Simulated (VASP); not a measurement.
Write the native input for VASP 6.6.1 that does the following.

| Property | Result |
| --- | --- |
| Task | single point |
| Functional | PBE |
| Potentials or basis | VASP PAW PBE potentials, release 64 (Li_sv, Ca_sv, Sc_sv) |
| Cutoff | 1000 eV |
| k mesh | 4 × 4 × 4 |
| Occupations | gaussian, width 0.1 eV |
| Spin | no spin polarisation |
| Dipole correction | no |
| Second try | not_converged |
| Further INCAR settings | ALGO = All; EDIFF = 1e-06; NBANDS = 27 |

The structure of Li2CaSc2 lies in POSCAR:

```
Li2CaSc2
1.0
    3.3755407442      0.0000000000      0.0000000000
    0.0000000000      3.3755407442      0.0000000000
    0.0000000000      0.0000000000     11.0829299793
Li Ca Sc
2 1 2
Direct
    0.5000000000      0.5000000000      0.0000000000
    0.0000000000      0.0000000000      0.0000000000
    0.5000000000      0.5000000000      0.5000000000
    0.0000000000      0.0000000000      0.2508889677
    0.0000000000      0.0000000000      0.7491110323
```

The cell was generated, and may not be a known phase.

These files were run (other wordings do the same):

INCAR

```
SYSTEM = Li2CaSc2
  PREC = Accurate
  ENCUT = 1000
  EDIFF = 1E-6
  ISMEAR = 0
  SIGMA = 0.1
  LREAL = .False.
  LASPH = .True.
  NELM = 300
  ALGO = All
  ISIF = 2
  LWAVE = .False.
  LCHARG = .False.
  GGA = PE
  NBANDS = 27
  GGA_COMPAT = .False.
  ISEARCH = 1
  KPAR = 4
```

KPOINTS

```
Automatic mesh
0
Gamma
  4 4 4
  0 0 0
```

Potentials or basis: VASP PAW PBE potentials, release 64 (Li_sv, Ca_sv, Sc_sv).

Run with:

```console
$ cat potpaw_PBE.64/Li_sv/POTCAR potpaw_PBE.64/Ca_sv/POTCAR potpaw_PBE.64/Sc_sv/POTCAR > POTCAR
$ mpirun -np 4 vasp_std > vasp.out
```

Results of the run:

The pressure is 0.1 GPa and the band gap on the k mesh is zero (bands 19 and 20 overlap by 0.39 eV).

Caveat: the k points lie up to 0.47 Å⁻¹ apart.

Wall time 2.2 min on 4 MPI ranks on Intel(R) Xeon(R) Platinum 8488C (Sapphire Rapids), on a shared host, peak memory 0.63 GiB a rank.
